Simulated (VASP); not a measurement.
**Si4C: single point with PBE**

The system is Si4C.

```
Si C
1.0
     5.16177    0.00000    0.00000
    -2.58089    4.47023    0.00000
     0.00000    0.00000    3.51936
Si C
4 1
Direct
  0.00000 0.00000 0.00000
  0.50000 0.00000 0.00000
  0.00000 0.50000 0.00000
  0.50000 0.50000 0.00000
  0.00000 0.00000 0.50000
```

The cell was generated, and may not be a known phase.

| Property | Result |
| --- | --- |
| Program | VASP 6.6.1 |
| Task | single point |
| Functional | PBE |
| Potentials or basis | VASP PAW PBE potentials, release 64 (Si, C) |
| Cutoff | 520 eV |
| k mesh | 6 × 6 × 6 |
| Occupations | gaussian, width 0.1 eV |
| Spin | collinear spin |
| Starting moments | [0.0, 0.0, 0.0, 0.0, 1.0] μB |

```
Pressure                                              : 0.1 GPa
Band gap on the k mesh                                : zero (filled and empty bands overlap)
Net moment                                            : 0.00 μB per cell
Valence electrons inside the program's atomic spheres : Si 1.66, 1.55 (each value once); C 2.37
```

Stress tensor (GPa, compression positive):
```
 0.14  0.00  0.00
 0.00  0.14  0.00
 0.00  0.00 -0.09
```

Levels at points of the mesh, in eV from the Fermi level:
Spin up:
```csv
k point,band 8,band 9,band 10,band 11,band 12,band 13
"(0.00, 0.00, 0.00)",-5.40,-0.98,0.77,1.55,1.55,4.65
"(0.50, 0.00, 0.00)",-1.38,-0.46,0.77,0.88,1.70,2.30
"(0.00, 0.00, 0.50)",-4.32,-3.57,-2.15,-2.15,0.48,0.48
"(0.50, 0.00, 0.50)",-1.88,-1.79,0.08,0.20,0.73,0.81
```
Spin down:
```
           k point  band 8  band 9  band 10  band 11  band 12  band 13
(0.00, 0.00, 0.00)   -5.40   -0.98     0.77     1.55     1.55     4.65
(0.50, 0.00, 0.00)   -1.38   -0.46     0.77     0.88     1.70     2.30
(0.00, 0.00, 0.50)   -4.32   -3.57    -2.15    -2.15     0.48     0.48
(0.50, 0.00, 0.50)   -1.88   -1.79     0.08     0.20     0.73     0.81
```

Run time: 79 s on 1 thread of Intel(R) Xeon(R) Platinum 8259CL CPU @ 2.50GHz (Skylake/Cascade Lake) (shared host), peak memory 0.26 GiB.
